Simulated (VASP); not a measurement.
InGa2N3: single point with PBE

InGa2N3:

```
In Ga N
1.0
    -1.66072    1.66072    7.12029
     1.66072   -1.66072    7.12029
     1.66072    1.66072   -7.12029
In Ga N
1 2 3
Direct
  0.00000 0.00000 0.00000
  0.67283 0.67283 0.00000
  0.32717 0.32717 0.00000
  0.25000 0.75000 0.50000
  0.90346 0.40347 0.50000
  0.59654 0.09653 0.50000
```

```yaml
Program: VASP 6.6.1
Task: single point
Functional: PBE
Potentials_or_basis: VASP PAW PBE potentials, release 64 (In_d, Ga_d, N)
Cutoff: 520 eV
k_mesh: 16 × 16 × 16
Occupations: gaussian, width 0.02 eV
Spin: no spin polarisation
Dipole_correction: no
Further_INCAR_settings: ALGO = Normal; EDIFF = 1e-06; NBANDS = 36
```

```json
{
 "Pressure": "0.2 GPa",
 "Largest force": "0.009 eV/Å",
 "Band gap on the k mesh": "0.54 eV"
}
```

Forces in eV/Å, atoms in the order of the input:
```
In   0.000  0.000  0.000
Ga   0.000  0.000 -0.002
Ga   0.000  0.000  0.002
N    0.000  0.000  0.000
N    0.000  0.000 -0.009
N    0.000  0.000  0.009
```

Levels at points of the mesh, in eV from the valence-band top:
```csv
k point,band 25,band 26,band 27,band 28,band 29,band 30
"(0.00, 0.00, 0.00)",-0.24,0.00,0.00,0.54,3.78,3.94
"(0.50, 0.00, 0.00)",-1.27,-0.95,-0.45,3.55,4.47,5.13
"(0.50, 0.50, 0.00)",-3.05,-2.49,-2.41,3.08,4.59,5.19
"(0.50, 0.50, 0.50)",-1.00,-0.47,-0.47,2.58,2.79,3.55
```

It took 80 min on 1 thread of Oxide Virtual Turin-like Processor (shared host), peak memory 1 GiB.

Caveat: semilocal functionals underestimate gaps, and a narrow one can read as zero; spin-orbit coupling is left out, which moves the levels of the heavy elements. A k mesh can miss the band edges.
